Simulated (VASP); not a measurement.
# HW4C4 in VASP: a series of runs, part 2 of 2

VASP 6.6.1.

## (3) Single point, PBE

INCAR reads:

```
SYSTEM = HW4C4
ALGO = Normal
EDIFF = 1E-7
ENCUT = 520
GGA = PE
ISIF = 2
ISMEAR = -1
LASPH = .True.
LCHARG = .False.
LREAL = Auto
LWAVE = .False.
NBANDS = 88
NELM = 80
PREC = Accurate
SIGMA = 0.05
```

KPOINTS reads:

```
k-points
0
Gamma
  4 4 1
  0 0 0
```

POSCAR reads:

```
HW4C4
1.0
    5.7868000000      0.0000000000      0.0000000000
   -2.8934000000      5.0115160000      0.0000000000
    0.0000000000      0.0000000000     17.2472500000
W C H
8 8 2
Direct
    0.0000000000      0.0000000000      0.0579802577
   -0.0015965237      0.0019431246      0.2259016365
    0.0000000000      0.5000000000      0.0579802577
    0.0054860197      0.5031794770      0.2243903231
    0.5000000000      0.0000000000      0.0579802577
    0.5007122110      0.0007363041      0.2240921886
    0.5000000000      0.5000000000      0.0579802577
    0.5020357551      0.4979375502      0.2228558176
    0.3333117923      0.1688766433      0.1336709910
    0.3265718087      0.1523770452      0.2885275624
    0.3345531538      0.6668335490      0.1347158533
    0.3469422197      0.6731074988      0.2934025424
    0.8337863180      0.1693190244      0.1357833858
    0.8301581052      0.1742185399      0.2972697676
    0.8333415392      0.6677019489      0.1348369160
    0.8432015381      0.6724430292      0.2912733914
    0.8109001200      0.1908224976      0.3596821522
    0.5497195833      0.6273876009      0.3247608749
```

Potentials or basis: VASP PAW PBE potentials, release 64 (W_sv, C, H).

On the command line:

```console
$ cat potpaw_PBE.64/W_sv/POTCAR potpaw_PBE.64/C/POTCAR potpaw_PBE.64/H/POTCAR > POTCAR
$ mpirun -np 1 vasp_std > vasp.out
```

OUTCAR:

```text
SYSTEM = HW4C4
   EDIFF = 1E-7
   ENCUT = 520
   GGA = PE
   ISIF = 2
   ISMEAR = -1
   LASPH = .True.
   LREAL = Auto
   NELM = 80
   PREC = Accurate

 ion  position               nearest neighbor table
   1  0.000  0.000  0.058-   9 2.12  15 2.13  13 2.15   5 2.89   5 2.89   3 2.89   3 2.89   7 2.89
                             7 2.89   2 2.90
   2  0.998  0.002  0.226-  10 1.97  16 2.00  14 2.10  13 2.28  15 2.30   9 2.31   6 2.88   4 2.88
                             8 2.89   8 2.90   1 2.90   4 2.91   6 2.91
   3  0.000  0.500  0.058-  13 2.13  11 2.14  15 2.14   4 2.87   7 2.89   7 2.89   5 2.89   1 2.89
                             1 2.89   5 2.89
   4  0.005  0.503  0.224-  16 2.02  14 2.07  12 2.08  11 2.26  13 2.27  15 2.29   3 2.87   6 2.87
                             2 2.88   8 2.89   8 2.90   2 2.91   6 2.91
   5  0.500  0.000  0.058-   9 2.13  11 2.13  13 2.14   6 2.86   1 2.89   1 2.89   3 2.89   7 2.89
                             7 2.89   3 2.89
   6  0.501  0.001  0.224-  10 1.98  12 2.03  14 2.08  13 2.26  11 2.28   9 2.29   5 2.86   4 2.87
                             8 2.87   2 2.88   2 2.91   8 2.91   4 2.91
   7  0.500  0.500  0.058-   9 2.11  11 2.13  15 2.13   8 2.84   3 2.89   3 2.89   5 2.89   5 2.89
                             1 2.89   1 2.89
   8  0.502  0.498  0.223-  18 1.88  12 2.06  10 2.07  16 2.08  15 2.25   9 2.26  11 2.27   7 2.84
                             6 2.87   4 2.89   2 2.89   2 2.90   4 2.90   6 2.91
   9  0.333  0.169  0.134-   7 2.11   1 2.12   5 2.13   8 2.26   6 2.29   2 2.31
  10  0.327  0.152  0.289-   2 1.97   6 1.98   8 2.07
  11  0.335  0.667  0.135-   7 2.13   5 2.13   3 2.14   4 2.26   8 2.27   6 2.28
  12  0.347  0.673  0.293-  18 1.43   6 2.03   8 2.06   4 2.08
  13  0.834  0.169  0.136-   3 2.13   5 2.14   1 2.15   6 2.26   4 2.27   2 2.28
  14  0.830  0.174  0.297-  17 1.09   4 2.07   6 2.08   2 2.10
  15  0.833  0.668  0.135-   1 2.13   7 2.13   3 2.14   8 2.25   4 2.29   2 2.30
  16  0.843  0.672  0.291-   2 2.00   4 2.02   8 2.08
  17  0.811  0.191  0.360-  14 1.09
  18  0.550  0.627  0.325-  12 1.43   8 1.88

  LATTYP: Found a hexagonal cell.
 ALAT       =     5.7868000000
 C/A-ratio  =     2.9804468791

  Lattice vectors:

 A1 = (   5.7868000000,   0.0000000000,   0.0000000000)
 A2 = (  -2.8934000000,   5.0115160000,   0.0000000000)
 A3 = (   0.0000000000,   0.0000000000,  17.2472500000)

[... 172 lines left out ...]
   LEPSILON=     F    determine dielectric tensor
   LRPA    =     F    only Hartree local field effects (RPA)
 non-spin polarized calculation
  energy-cutoff  :      520.00
  volume of cell :      500.18
 maximum number of plane-waves:     13488
 NGX is ok and might be reduce to    48

 number of electron     145.9999992 magnetization

 Free energy of the ion-electron system (eV)
  ---------------------------------------------------
  ext. energy  EPLUGINS =         0.00000000
  ---------------------------------------------------
  free energy    TOTEN  =      -170.49079802 eV

  energy without entropy =     -170.43851119  energy(sigma->0) =     -170.46465461

 E-fermi :   0.4053     XC(G=0):  -5.8366

 val. band max:        0.3577622505   @ k =   0.5000   0.2500   0.0000
 cond. band min:       0.4297730078   @ k =   0.2500   0.2500   0.0000
 fundamental gap:      0.0720107572
 Fermi energy:         0.4052553056

 k-point     1 :       0.0000    0.0000    0.0000
  band No.  band energies     occupation
      1     -73.7607      2.00000
      2     -73.5253      2.00000
      3     -73.4905      2.00000
      4     -73.4563      2.00000
      5     -73.4274      2.00000
      6     -73.4028      2.00000
[... 869 lines left out ...]
     84       2.7738      0.00000
     85       3.4164      0.00000
 [bands above 85 left out]

------------------------ aborting loop because EDIFF is reached ----------------------------------------

  FORCE on cell =-STRESS in cart. coord.  units (eV):
  Direction    XX          YY          ZZ          XY          YZ          ZX
  --------------------------------------------------------------------------------------
  -------------------------------------------------------------------------------------
  Total        7.5721053     10.6326538     -0.2120037      0.0845532     -1.2829050     -0.5542662
  in kB       24.2549160     34.0584439     -0.6790887      0.2708401     -4.1093926     -1.7754218
  external PRESSURE =      19.2114237 kB  Pullay stress =       0.0000000 kB

 VOLUME and BASIS-vectors are now :
 -----------------------------------------------------------------------------
  energy-cutoff  :      520.00
  volume of cell :      500.18
      direct lattice vectors                 reciprocal lattice vectors
     5.786800000  0.000000000  0.000000000     0.172807078  0.099770209  0.000000000
    -2.893400000  5.011516000  0.000000000     0.000000000  0.199540419  0.000000000
     0.000000000  0.000000000 17.247250000     0.000000000  0.000000000  0.057980258

 POSITION                                       TOTAL-FORCE (eV/Angst)
 -----------------------------------------------------------------------------------
      0.00000      0.00000      1.00000        -0.216406      0.098198      0.217314
      5.77194      0.00974      3.89618         0.065655      0.002025     -0.049476
     -1.44670      2.50576      1.00000         0.009392      0.044663      0.133913
     -1.42415      2.52169      3.87012         0.046753     -0.016766     -0.001729
      2.89340      0.00000      1.00000         0.104845      0.101016      0.058944
      2.89539      0.00369      3.86497         0.088625     -0.023983     -0.034700
[... 10 lines left out ...]
      4.14039      0.95631      6.20353         0.363185     -0.239837      0.041534
      1.36583      3.14416      5.60123        -1.020470      0.073901     -0.139814
 -----------------------------------------------------------------------------------
    total drift:                                0.007218      0.005401      0.003271

  FREE ENERGIE OF THE ION-ELECTRON SYSTEM (eV)
  ---------------------------------------------------
  free  energy   TOTEN  =      -170.4907980236 eV

  energy  without entropy=     -170.4385111903  energy(sigma->0) =     -170.46465461
```

OSZICAR:

```text
N       E                     dE             d eps       ncg     rms          rms(c)
DAV:   1     0.168980344154E+04    0.16898E+04   -0.85195E+04  2088   0.155E+03
DAV:   2    -0.843019096985E+02   -0.17741E+04   -0.17358E+04  2024   0.467E+02
DAV:   3    -0.192577108116E+03   -0.10828E+03   -0.10471E+03  2128   0.112E+02
[... 24 lines left out ...]
DAV:  28    -0.170490794776E+03   -0.51010E-05   -0.18703E-07  1440   0.954E-04    0.271E-04
DAV:  29    -0.170490797067E+03   -0.22903E-05   -0.10911E-07  1376   0.602E-04    0.150E-04
DAV:  30    -0.170490797774E+03   -0.70791E-06   -0.37413E-08  1280   0.383E-04    0.777E-05
DAV:  31    -0.170490797941E+03   -0.16636E-06   -0.16426E-08  1232   0.257E-04    0.567E-05
DAV:  32    -0.170490798024E+03   -0.82840E-07   -0.15236E-08  1264   0.193E-04
   1 F= -.17049080E+03 E0= -.17046465E+03  d E =-.522868E-01
```

stdout:

```text
POSCAR found type information on POSCAR W C H
 POSCAR found :  3 types and      18 ions
 scaLAPACK will be used
 LDA part: xc-table for (Slater+PW92), standard interpolation
 POSCAR, INCAR and KPOINTS ok, starting setup
 FFT: planning ... GRIDC
 FFT: planning ... GRID_SOFT
 FFT: planning ... GRID
 WAVECAR not read
 entering main loop
```

Wall time 21 min (1 thread of AMD EPYC 7R13 (Zen 3), shared host); peak memory 0.74 GiB.

Results:

```
Free energy            : -170.4908 eV
Largest force          : 1.033 eV/Å
Band gap on the k mesh : zero (bands 73 and 74 overlap by 0.90 eV)
```

Forces on the atoms (eV/Å):
```
W   -0.216  0.098  0.217
W    0.066  0.002 -0.049
W    0.009  0.045  0.134
W    0.047 -0.017 -0.002
W    0.105  0.101  0.059
W    0.089 -0.024 -0.035
W    0.044  0.037 -0.356
W    0.038 -0.005 -0.030
C    0.030  0.000 -0.014
C    0.131 -0.019  0.055
C    0.020 -0.006  0.007
C    0.031  0.025  0.068
C    0.043 -0.002 -0.006
C    0.142 -0.060  0.024
C    0.037 -0.008 -0.014
C    0.044 -0.001  0.038
H    0.363 -0.240  0.042
H   -1.020  0.074 -0.140
```

Levels at points of the mesh, in eV from the Fermi level:
| k point | band 71 | band 72 | band 73 | band 74 | band 75 | band 76 |
| --- | --- | --- | --- | --- | --- | --- |
| (0.00, 0.00, 0.00) | 0.31 | 0.43 | 0.51 | 0.56 | 0.67 | 0.97 |
| (0.50, 0.00, 0.00) | -0.84 | -0.66 | -0.56 | -0.39 | 0.52 | 1.07 |
| (0.00, 0.50, 0.00) | -0.91 | -0.72 | -0.60 | -0.37 | 0.61 | 0.97 |
| (0.50, 0.50, 0.00) | -0.88 | -0.60 | -0.53 | -0.37 | 0.40 | 1.10 |

Caveat: there is no dipole correction, which matters where the two faces differ; spin-orbit coupling is left out, which moves the levels of the heavy elements.

The gap in the log of VASP goes by the Fermi energy; the results here count the filled bands.